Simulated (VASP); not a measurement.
# VN2 (I4/mcm) in VASP: further runs, part 2 of 2

VASP 6.6.1.

## 3. Single point, PBEsol

Contents of INCAR:

```
SYSTEM = VN2
PREC     = Accurate       ! precision mode
ENCUT    = 520            ! plane-wave cutoff, eV
EDIFF    = 1E-6           ! SCF threshold, eV
ISMEAR   = 0              ! smearing method
SIGMA    = 0.15           ! smearing width, eV
LREAL    = .False.        ! projectors in reciprocal space
LASPH    = .True.         ! aspherical terms in the spheres
NELM     = 100            ! most SCF steps
ALGO     = Normal         ! electronic algorithm
ISIF     = 2              ! what is computed and relaxed
LWAVE    = .False.        ! write WAVECAR
LCHARG   = .True.         ! write CHGCAR
GGA      = PS             ! functional
LELF     = .True.         ! ELF
LVHAR    = .True.       
NBANDS   = 32             ! bands
```

Contents of KPOINTS:

```
regular mesh
0
Gamma
  18 18 18
  0 0 0
```

Contents of POSCAR:

```
VN2
1.0
   -1.9519300864      1.9519300864      2.9245800947
    1.9519300864     -1.9519300864      2.9245800947
    1.9519300864      1.9519300864     -2.9245800947
V N
2 4
Direct
    0.2500000000      0.2500000000      0.0000000000
    0.7500000000      0.7500000000      0.0000000000
    0.1142608421      0.6142608421      0.7285216842
    0.6142608421      0.8857391579      0.5000000000
    0.8857391579      0.3857391579      0.2714783158
    0.3857391579      0.1142608421      0.5000000000
```

Potentials or basis: VASP PAW PBE potentials, release 64 (V_sv, N).

The run is started by

```sh
$ cat potpaw_PBE.64/V_sv/POTCAR potpaw_PBE.64/N/POTCAR > POTCAR
$ mpirun -np 1 vasp_std > vasp.out
```

OUTCAR:

```text
SYSTEM = VN2
   PREC = Accurate
   ENCUT = 520
   EDIFF = 1E-6
   ISMEAR = 0
   LREAL = .False.
   LASPH = .True.
   NELM = 100
   ISIF = 2
   GGA = PS

 ion  position               nearest neighbor table
   1  0.250  0.250  0.000-   5 2.15   3 2.15   6 2.15   6 2.15   4 2.15   4 2.15   3 2.15   5 2.15
                             2 2.76   2 2.76   2 2.76   2 2.76
   2  0.750  0.750  0.000-   5 2.15   3 2.15   4 2.15   4 2.15   6 2.15   6 2.15   5 2.15   3 2.15
                             1 2.76   1 2.76   1 2.76   1 2.76
   3  0.114  0.614  0.729-   5 1.26   1 2.15   2 2.15   2 2.15   1 2.15
   4  0.614  0.886  0.500-   6 1.26   2 2.15   1 2.15   2 2.15   1 2.15
   5  0.886  0.386  0.271-   3 1.26   2 2.15   1 2.15   2 2.15   1 2.15
   6  0.386  0.114  0.500-   4 1.26   1 2.15   2 2.15   1 2.15   2 2.15

  LATTYP: Found a body centered tetragonal cell.
 ALAT       =     3.9038601728
 C/A-ratio  =     1.4983016631

  Lattice vectors:

 A1 = (  -1.9519300864,   1.9519300864,   2.9245800947)
 A2 = (   1.9519300864,  -1.9519300864,   2.9245800947)
 A3 = (   1.9519300864,   1.9519300864,  -2.9245800947)

[... 188 lines left out ...]
 cond. band min:      11.8861573974   @ k =  -0.3333   0.4444   0.2222
 fundamental gap:      0.0019085289
 Fermi energy:        11.8850433768

 k-point     1 :       0.0000    0.0000    0.0000
  band No.  band energies     occupation
      1     -53.0482      2.00000
      2     -52.9334      2.00000
      3     -27.1250      2.00000
      4     -27.1250      2.00000
      5     -27.0993      2.00000
      6     -26.9561      2.00000
[... 829 lines left out ...]
     31      14.9662      0.00000
     32      16.0295      0.00000

 [... further k-points ...]

------------------------ aborting loop because EDIFF is reached ----------------------------------------

  FORCE on cell =-STRESS in cart. coord.  units (eV):
  Direction    XX          YY          ZZ          XY          YZ          ZX
  --------------------------------------------------------------------------------------
  -------------------------------------------------------------------------------------
  Total       19.0604953     19.0604953    -18.5968191      0.0000000      0.0000000      0.0000000
  in kB      685.1611598    685.1611598   -668.4935516      0.0000000      0.0000000      0.0000000
  external PRESSURE =     233.9429226 kB  Pullay stress =       0.0000000 kB

 VOLUME and BASIS-vectors are now :
 -----------------------------------------------------------------------------
  energy-cutoff  :      520.00
  volume of cell :       44.57
      direct lattice vectors                 reciprocal lattice vectors
    -1.951930086  1.951930086  2.924580095     0.000000000  0.256156716  0.170964714
     1.951930086 -1.951930086  2.924580095     0.256156716  0.000000000  0.170964714
     1.951930086  1.951930086 -2.924580095     0.256156716  0.256156716  0.000000000

 POSITION                                       TOTAL-FORCE (eV/Angst)
 -----------------------------------------------------------------------------------
      0.00000      0.00000      1.46229        -0.000000     -0.000000      0.000000
      0.00000      0.00000      4.38687        -0.000000     -0.000000      0.000000
      2.39799      0.44606      0.00000         1.634848      1.634848      0.000000
      1.50587      0.44606      2.92458        -1.634848      1.634848     -0.000000
     -0.44606      1.50587      2.92458        -1.634848     -1.634848     -0.000000
      0.44606      1.50587      0.00000         1.634848     -1.634848      0.000000
 -----------------------------------------------------------------------------------
    total drift:                                0.000000     -0.000000      0.000000

  FREE ENERGIE OF THE ION-ELECTRON SYSTEM (eV)
  ---------------------------------------------------
  free  energy   TOTEN  =       -53.7192948289 eV

  energy  without entropy=      -53.6804371542  energy(sigma->0) =      -53.69986599
```

OSZICAR:

```text
N       E                     dE             d eps       ncg     rms          rms(c)
DAV:   1     0.578760456731E+03    0.57876E+03   -0.26308E+04 30816   0.164E+03
DAV:   2    -0.207137407607E+02   -0.59947E+03   -0.55932E+03 33680   0.517E+02
DAV:   3    -0.659035460468E+02   -0.45190E+02   -0.43234E+02 36816   0.145E+02
DAV:   4    -0.669391220470E+02   -0.10356E+01   -0.10310E+01 34808   0.205E+01
DAV:   5    -0.669602486781E+02   -0.21127E-01   -0.21121E-01 35304   0.270E+00    0.415E+01
DAV:   6    -0.658502158957E+02    0.11100E+01   -0.12964E+02 34888   0.834E+01    0.336E+01
DAV:   7    -0.545628698002E+02    0.11287E+02   -0.43570E+01 32952   0.712E+01    0.171E+01
DAV:   8    -0.537663212510E+02    0.79655E+00   -0.45159E+00 31152   0.163E+01    0.521E+00
DAV:   9    -0.537422325505E+02    0.24089E-01   -0.38349E-01 36136   0.494E+00    0.150E+00
DAV:  10    -0.537197965557E+02    0.22436E-01   -0.10225E-01 32576   0.297E+00    0.524E-01
DAV:  11    -0.537210394798E+02   -0.12429E-02   -0.96848E-03 32672   0.964E-01    0.463E-01
DAV:  12    -0.537193459620E+02    0.16935E-02   -0.55405E-03 32360   0.723E-01    0.961E-02
DAV:  13    -0.537193150013E+02    0.30961E-04   -0.27146E-04 32024   0.122E-01    0.408E-02
DAV:  14    -0.537192953924E+02    0.19609E-04   -0.36442E-05 37184   0.423E-02    0.157E-02
DAV:  15    -0.537192948289E+02    0.56349E-06   -0.78353E-06 31520   0.210E-02
   1 F= -.53719295E+02 E0= -.53699866E+02  d E =-.388577E-01
```

Run time: 5 min. Hardware: 1 thread of Intel Xeon 6975P-C (Granite Rapids), shared host; peak memory 0.59 GiB.

Results:

* Free energy: -53.7193 eV
* Pressure: 23.4 GPa
* Largest force: 2.312 eV/Å
* Band gap on the k mesh: zero (bands 23 and 24 overlap by 0.86 eV)

Forces on the atoms (eV/Å):
```
V    0.000  0.000  0.000
V    0.000  0.000  0.000
N    1.635  1.635  0.000
N   -1.635  1.635  0.000
N   -1.635 -1.635  0.000
N    1.635 -1.635  0.000
```

Caveat: the stress differs along the axes, from -67 to 69 GPa; the PAW data sets were made with another functional, which shifts forces and pressure a little; the run has no spin polarisation.

## 4. Single point, PBEsol

Contents of INCAR:

```
PREC = Accurate
ENCUT = 520
EDIFF = 1E-6
ISMEAR = 0
SIGMA = 0.15
LREAL = False
LASPH = True
NELM = 60
ALGO = Normal
ISIF = 2
LWAVE = False
LCHARG = False
GGA = PS
NBANDS = 32
```

Contents of KPOINTS:

```
Automatic mesh
0
Gamma
  18 18 18
```

Edit POSCAR of step 3 so:

```diff
@@ -2,5 +2,5 @@
 1.0
-   -1.9519300864      1.9519300864      2.9245800947
-    1.9519300864     -1.9519300864      2.9245800947
-    1.9519300864      1.9519300864     -2.9245800947
+   -2.1903630261      2.1903630261      2.3225219996
+    2.1903630261     -2.1903630261      2.3225219996
+    2.1903630261      2.1903630261     -2.3225219996
 V N
```

The run is started by

```sh
$ cat potpaw_PBE.64/V_sv/POTCAR potpaw_PBE.64/N/POTCAR > POTCAR
$ mpirun -np 1 vasp_std > vasp.out
```

Run time: 11 min. Hardware: 1 thread of Intel Xeon 8259CL, shared host; peak memory 0.59 GiB.

Results (log left out):

```yaml
Free_energy: -56.5935 eV
Pressure: -0.9 GPa
Largest_force: 0.242 eV/Å
Band_gap_on_the_k_mesh: zero (bands 23 and 24 overlap by 0.33 eV)
```

Forces on the atoms (eV/Å):
```
V    0.000  0.000  0.000
V    0.000  0.000  0.000
N   -0.171 -0.171  0.000
N    0.171 -0.171  0.000
N    0.171  0.171  0.000
N   -0.171  0.171  0.000
```

Stress tensor (GPa, compression positive):
```
-19.68   0.00   0.00
  0.00 -19.68   0.00
  0.00   0.00  36.65
```

Levels at points of the mesh, in eV from the Fermi level:
```tsv
k point	band 20	band 21	band 22	band 23	band 24	band 25	band 26	band 27
(0.00, 0.00, 0.00)	-2.80	-2.57	-2.57	-2.48	0.86	1.46	1.46	1.90
(0.50, 0.00, 0.00)	-3.50	-2.96	-2.96	0.19	0.19	0.83	0.83	1.50
(0.50, 0.50, 0.00)	-3.38	-2.93	-2.74	-1.60	-0.13	1.21	1.39	2.00
(0.50, 0.50, 0.50)	-1.44	-1.44	-1.02	-0.58	0.14	0.36	0.80	1.82
```

Caveat: the stress differs along the axes, from -20 to 37 GPa; the PAW data sets were made with another functional, which shifts forces and pressure a little; the run has no spin polarisation.

## 5. Summary

| cell | gap on the mesh (eV) | pressure (GPa) | largest force (eV/Å) |
| --- | --- | --- | --- |
| a = 3.874 Å, angles 107.4, 107.4, 113.8°, 6 atoms | none | 5.5 | 0.51 |
| a = 4.022 Å, angles 121.9, 121.9, 86.7°, 6 atoms | none | 23.4 | 2.31 |
| a = 3.872 Å, angles 111.1, 111.1, 106.3°, 6 atoms | none | -0.9 | 0.24 |

Alike in all rows: task single point; level PBEsol; potentials or basis VASP PAW PBE potentials, release 64 (V_sv, N); no spin polarisation; k mesh 18 × 18 × 18; cutoff (eV) 520; smearing gaussian 0.15 eV.

Caveats: the PAW data sets were made with another functional, which shifts forces and pressure a little; the run has no spin polarisation; the stress differs along the axes, from -51 to 118 GPa (at least some runs); the stress differs along the axes, from -67 to 69 GPa (at least some runs); the stress differs along the axes, from -20 to 37 GPa (at least some runs).

Absolute energies hang on the potentials; compare differences alone.
